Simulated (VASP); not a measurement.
**SiGe: single point with PBE+D3(BJ)**

The system is SiGe, a slab with vacuum.

```xyz
4
Lattice="3.9207 0.0000 0.0000 -1.9603 3.3954 0.0000 0.0000 0.0000 18.6760" Properties=species:S:1:pos:R:3 pbc="T T T"
Si    0.0000    2.2636    5.0880
Si   -2.6138    4.5272    9.8760
Ge    1.9603    1.1318    4.5000
Ge   -0.6534    3.3954    9.2880
```

```json
{"Program": "VASP 6.6.1", "Task": "single point", "Functional": "PBE", "Dispersion": "D3(BJ)", "Potentials or basis": "VASP PAW PBE potentials, release 64 (Si, Ge_d)", "Cutoff": "410 eV", "k mesh": "9 × 9 × 1", "Occupations": "gaussian, width 0.1 eV", "Spin": "no spin polarisation", "Dipole correction": "yes", "Further INCAR settings": "ALGO = Normal; EDIFF = 1e-06; NBANDS = 26; NELMDL = -8"}
```

```
Largest force              : 0.122 eV/Å
Band gap on the k mesh     : 0.22 eV, direct
Dispersion energy per atom : -0.212 eV
```

Forces on the atoms (eV/Å):
```
Si  -0.012  0.013  0.120
Si  -0.004 -0.002 -0.041
Ge   0.003  0.007  0.041
Ge   0.014 -0.018 -0.120
```

Levels at points of the mesh, in eV from the valence-band top:
```
           k point  band 14  band 15  band 16  band 17  band 18  band 19  band 20  band 21  band 22  band 23
(0.00, 0.00, 0.00)    -2.88    -0.69    -0.69    -0.67    -0.67     1.38     1.39     2.21     3.39     3.62
```

It took 2.4 min on 1 thread of Intel(R) Xeon(R) 6975P-C (Granite Rapids) (shared host), peak memory 0.4 GiB.
